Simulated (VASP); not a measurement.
Here is a VASP 6.6.1 calculation.

Contents of INCAR:

```
SYSTEM = MgF2
PREC = Accurate
ENCUT = 600
EDIFF = 1E-6
ISMEAR = 0
SIGMA = 0.1
LREAL = .False.
LASPH = .True.
NELM = 120
ALGO = Normal
ISIF = 2
LWAVE = .False.
LCHARG = .False.
GGA = PE
NBANDS = 15
GGA_COMPAT = .False.
```

The input KPOINTS:

```
regular mesh
0
Gamma
  6 6 6
  0 0 0
```

File POSCAR:

```
MgF2
1.0
    4.3201646600      0.0000000000      0.0000000000
   -2.1600823300      3.7413723500      0.0000000000
    0.0000000000      0.0000000000      2.6430234600
Mg F
1 2
Direct
    0.6666666700      0.3333333300      0.5000000000
    0.0000000000      0.0000000000      0.5000000000
    0.3333333300      0.6666666700      0.0000000000
```

Potentials or basis: VASP PAW PBE potentials, release 64 (Mg, F).

The run is started by

```sh
$ cat potpaw_PBE.64/Mg/POTCAR potpaw_PBE.64/F/POTCAR > POTCAR
$ mpirun -np 1 vasp_std > vasp.out
```

Problem. Predict the pressure.

Solution. -15.2 GPa.

Stress tensor (GPa, compression positive):
```
-36.14   0.00   0.00
  0.00 -36.14   0.00
  0.00   0.00  26.74
```

Caveat: the k points lie up to 0.40 Å⁻¹ apart.

Timing: the PBE single point behind this (3 atoms in its input) took 34 s of wall time on one MPI rank of Intel Xeon 8259CL. The host was shared with other jobs.
